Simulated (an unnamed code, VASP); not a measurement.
**Nb3B5 in VASP and in the unnamed code**

Contents of INCAR:

```
SYSTEM = Nb3B5
  ALGO = Normal
  EDIFF = 1E-6
  EDIFFG = -0.01
  ENCUT = 600
  GGA = PE
  IBRION = 2
  ISIF = 3
  ISMEAR = 0
  LASPH = .TRUE.
  LCHARG = .FALSE.
  LREAL = .FALSE.
  LWAVE = .FALSE.
  NELM = 80
  NSW = 100
  PREC = Accurate
  SIGMA = 0.1
```

Contents of KPOINTS:

```
k-points
0
G
  6 6 10
  0 0 0
```

File POSCAR:

```
Nb3B5
1.0
    5.0349520296      0.0000000000      0.0000000000
    0.0000000000      5.0349520296      0.0000000000
    0.0000000000      0.0000000000      3.2735445427
Nb B
3 5
Direct
    0.5000000000      0.0000000000      0.1117590814
    0.0000000000      0.5000000000      0.1117590814
    0.5000000000      0.5000000000      0.6158382641
    0.1798117394      0.1798117394      0.6086834408
    0.8201882606      0.8201882606      0.6086834408
    0.8201882606      0.1798117394      0.6086834408
    0.1798117394      0.8201882606      0.6086834408
    0.0000000000      0.0000000000      0.9800457898
```

Input for the unnamed code:

```yaml
crystal:
  lattice:
    - [5.0349520296, 0.0, 0.0]
    - [0.0, 5.0349520296, 0.0]
    - [0.0, 0.0, 3.2735445427]
  atoms:
    - { symbol: Nb, position: [0.5, 0.0, 0.1117590814] }
    - { symbol: Nb, position: [0.0, 0.5, 0.1117590814] }
    - { symbol: Nb, position: [0.5, 0.5, 0.6158382641] }
    - { symbol: B, position: [0.1798117394, 0.1798117394, 0.6086834408] }
    - { symbol: B, position: [0.8201882606, 0.8201882606, 0.6086834408] }
    - { symbol: B, position: [0.8201882606, 0.1798117394, 0.6086834408] }
    - { symbol: B, position: [0.1798117394, 0.8201882606, 0.6086834408] }
    - { symbol: B, position: [0.0, 0.0, 0.9800457898] }
basis:
  ecutwfc: 420
kpoints:
  mp_grid: { grid: [6, 6, 10] }
hamiltonian:
  xc: pbe
scf:
  occupations: { method: gaussian, width: 0.1 }
output:
  forces: true
  stress: true
  eigenvalues: true
relax:
  adjacent_minimum: "off"
  f_tol: 0.01
  max_steps: 80
  cell: { stress_tol: 0.05 }
```

Alike in both runs: task relaxation of cell and atoms; functional PBE; k mesh 6 × 6 × 10; occupations gaussian, width 0.1 eV; no spin polarisation.

```csv
,VASP,unnamed code
version,VASP 6.6.1,unnamed code
potentials or method,"VASP PAW PBE potentials, release 64 (Nb_sv, B)","scalar-relativistic, plane waves, PAW"
plane-wave cutoff (eV),600,420
valence electrons in the cell,54,54
```

```tsv
	VASP	unnamed code	unnamed code less VASP
gap on the k mesh at the Fermi level, each at its own relaxed structure (eV)	none	none	-
relaxed volume (Å³/atom)	10.37	10.39	+0.016
relaxed length of the cell vector where the two differ most in proportion (Å)	3.291	3.293	+0.0027
```

A gap of «none» marks a metal or a gap that the smearing closes.

Time and hardware:

- unnamed code: 92 s of wall time on 1 thread of an Intel Xeon Platinum 8175M (Skylake/Cascade Lake), started by `dft run input.yaml --threads 1 --pin off --max-ram 2560MiB --backend cpu --events-out ev --progress --plain --runs-dir out`.

Each run was timed once on a shared host, so it is rough. The unnamed code's time covers its whole relaxation, of 6 steps. The unnamed code was a development build.
